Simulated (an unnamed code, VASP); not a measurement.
# One calculation of Cs2Mg, two programs

INCAR

```
SYSTEM = Cs2Mg
  ALGO = Fast
  EDIFF = 1E-6
  EDIFFG = -0.04
  ENCUT = 600
  GGA = PE
  IBRION = 2
  ISIF = 3
  ISMEAR = 0
  LASPH = .True.
  LCHARG = .False.
  LREAL = .False.
  LWAVE = .False.
  NELM = 80
  NSW = 90
  PREC = Accurate
  SIGMA = 0.1
```

File KPOINTS:

```
k-points
0
Gamma
  4 4 4
  0 0 0
```

POSCAR

```
Cs2Mg
1.0
    0.0000000000      3.7710992717      3.7710992717
    3.7710992717      0.0000000000      3.7710992717
    3.7710992717      3.7710992717      0.0000000000
Cs Mg
2 1
Direct
    0.2500000000      0.2500000000      0.2500000000
    0.7500000000      0.7500000000      0.7500000000
    0.0000000000      0.0000000000      0.0000000000
```

Input for the unnamed code:

```yaml
crystal:
  lattice:
    - [0.0, 3.7710992717, 3.7710992717]
    - [3.7710992717, 0.0, 3.7710992717]
    - [3.7710992717, 3.7710992717, 0.0]
  atoms:
    - { symbol: Cs, position: [0.25, 0.25, 0.25] }
    - { symbol: Cs, position: [0.75, 0.75, 0.75] }
    - { symbol: Mg, position: [0.0, 0.0, 0.0] }
basis:
  ecutwfc: 420
kpoints:
  mp_grid: { grid: [4, 4, 4] }
hamiltonian:
  xc: pbe
scf:
  occupations: { method: gaussian, width: 0.1 }
  lower_state_search: "off"
output:
  forces: true
  stress: true
  eigenvalues: true
relax:
  adjacent_minimum: "off"
  f_tol: 0.04
  max_steps: 70
  cell: { stress_tol: 0.4 }
```

Alike in both runs: task relaxation of cell and atoms; functional PBE; k mesh 4 × 4 × 4; occupations gaussian, width 0.1 eV; no spin polarisation.

```csv
,VASP,unnamed code
version,VASP 6.6.1,unnamed code
potentials or method,"VASP PAW PBE potentials, release 64 (Cs_sv, Mg), cutoff 600 eV","scalar-relativistic, plane waves, PAW"
valence electrons in the cell,20,28
```

The unnamed code gave:

| Quantity | Value |
| --- | --- |
| gap on the k mesh at the Fermi level, each at its own relaxed structure (eV) | none |
| relaxed volume (Å³/atom) | 78.27 |
| relaxed cell length with the largest relative difference (Å) | 6.925 |

Problem. Estimate VASP's values.

Solution. gap on the k mesh at the Fermi level, each at its own relaxed structure (eV): none; relaxed volume (Å³/atom): 78.60; relaxed cell length with the largest relative difference (Å): 6.935.

A gap of «none» marks a metal or a gap that the smearing closes. VASP's potentials hold 20 valence electrons a cell and the unnamed code's 28, so a difference there can come from the potentials and not from the codes.

The k mesh is coarse, so the values compare programs but aren't converged. Spin-orbit coupling is off throughout. Noted on VASP's run: the volume moved by over 15 %.

Time and hardware:

|  | unnamed code | VASP |
| --- | --- | --- |
| wall time | 13 s | not given |
| run on | 1 thread | 1 core |
| processor | Intel Xeon 6975P-C (Granite Rapids) | Intel Xeon 6975P-C |
| launch command | `dft run input.yaml --threads 1 --pin off --max-ram 2560MiB --backend cpu --events-out ev --progress --plain --runs-dir out` | `mpirun -np 1 vasp_std > vasp.out` |

Each time is that of a single run on a shared host, so it is rough. The unnamed code's time covers its whole relaxation, of 10 steps. The unnamed code was a development build. These times show the scale of the cost.
